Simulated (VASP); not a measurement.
Wanted: the native input for a VASP 6.6.1 run.

| Quantity | Value |
| --- | --- |
| Task | single point |
| Functional | PBE |
| Potentials or basis | VASP PAW PBE potentials, release 64 (Ba_sv, S) |
| Cutoff | 500 eV |
| k mesh | 10 × 10 × 10 |
| Occupations | gaussian, width 0.05 eV |
| Spin | no spin polarisation |
| Dipole correction | no |
| Further INCAR settings | ALGO = Normal; EDIFF = 1e-06; NBANDS = 15 |

The structure of BaS lies in POSCAR:

```
BaS
1.0
    3.8195663313      0.0000000000      0.0000000000
    0.0000000000      3.8195663313      0.0000000000
    0.0000000000      0.0000000000      3.8195663313
Ba S
1 1
Direct
    0.0000000000      0.0000000000      0.0000000000
    0.5000000000      0.5000000000      0.5000000000
```

The input as run:

INCAR

```
SYSTEM = BaS
ALGO = Normal ; EDIFF = 1E-6
ENCUT = 500 ; GGA = PE
GGA_COMPAT = .False. ; ISIF = 2
ISMEAR = 0 ; LASPH = .True.
LCHARG = .False. ; LREAL = .False.
LWAVE = .False. ; NBANDS = 15
NELM = 120 ; PREC = Accurate
SIGMA = 0.05
```

KPOINTS

```
k-points
0
Gamma
  10 10 10
  0 0 0
```

Potentials or basis: VASP PAW PBE potentials, release 64 (Ba_sv, S).

Launch:

```bash
$ cat potpaw_PBE.64/Ba_sv/POTCAR potpaw_PBE.64/S/POTCAR > POTCAR
$ mpirun -np 1 vasp_std > vasp.out
```

It gave:

```json
{
  "Pressure": "1.7 GPa",
  "Band gap on the k mesh": "1.42 eV (least direct gap 1.52 eV)"
}
```

Caveat: spin-orbit coupling is left out, which moves the levels of the heavy elements.

Wall time 30 s on 1 thread of AMD EPYC 7R43 64-Core Processor (Zen 3) (shared host), peak memory 0.15 GiB.
